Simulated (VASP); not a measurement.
Wanted: the native input for a VASP 6.6.1 run.

```yaml
Task: single point
Functional: PBE
Potentials_or_basis: VASP PAW PBE potentials, release 64 (Dy, Ta_pv, F)
Cutoff: 800 eV
k_mesh: 6 × 6 × 4
Occupations: gaussian, width 0.1 eV
Spin: no spin polarisation
Dipole_correction: no
Second_try: not_converged
Further_INCAR_settings: ALGO = All; EDIFF = 1e-06; NBANDS = 52
```

The structure of Dy3TaF2 lies in POSCAR:

```
Dy3TaF2
1.0
    6.6413270923      0.0000000037      0.0000000000
   -3.3206635493      5.7515579749      0.0000000000
    0.0000000000      0.0000000000      6.4988743688
Dy Ta F
3 1 2
Direct
    0.5000000000      0.0000000000      0.0000000000
    0.0000000000      0.5000000000      0.0000000000
    0.5000000000      0.5000000000      0.0000000000
    0.0000000000      0.0000000000      0.0000000000
    0.0000000000      0.0000000000      0.2916612525
    0.0000000000      0.0000000000      0.7083387475
```

The cell was generated, and may not be a known phase.

These files were run (other wordings do the same):

INCAR

```
ALGO     = All            # electronic algorithm
EDIFF    = 1E-6           # SCF threshold, eV
ENCUT    = 800            # plane-wave cutoff, eV
GGA      = PE             # functional
GGA_COMPAT= False        
ISEARCH  = 1            
ISIF     = 2              # what is computed and relaxed
ISMEAR   = 0              # smearing method
KPAR     = 4            
LASPH    = True           # aspherical terms in the spheres
LCHARG   = False          # write CHGCAR
LMAXMIX  = 6              # l up to which the mixer works
LREAL    = False          # projectors in reciprocal space
LWAVE    = False          # write WAVECAR
NBANDS   = 52             # bands
NELM     = 300            # most SCF steps
PREC     = Accurate       # precision mode
SIGMA    = 0.1            # smearing width, eV
```

KPOINTS

```
k-points
0
Gamma
  6 6 4
```

Potentials or basis: VASP PAW PBE potentials, release 64 (Dy, Ta_pv, F).

Launch:

```sh
$ cat potpaw_PBE.64/Dy/POTCAR potpaw_PBE.64/Ta_pv/POTCAR potpaw_PBE.64/F/POTCAR > POTCAR
$ mpirun -np 4 vasp_std > vasp.out
```

It gave:

```yaml
Pressure: 0.5 GPa
Largest_force: 0.369 eV/Å
Band_gap_on_the_k_mesh: zero (an odd number of electrons rules out a gap without spin polarisation)
```

Caveat: spin-orbit coupling is left out, which moves the levels of the heavy elements; the run has no spin polarisation; semilocal functionals describe open f shells poorly, which spoils levels, moments and volumes.

Run time: 34 min on 4 MPI ranks on Intel(R) Xeon(R) Platinum 8259CL CPU @ 2.50GHz (Skylake/Cascade Lake) (shared host), peak memory 1.3 GiB a rank.
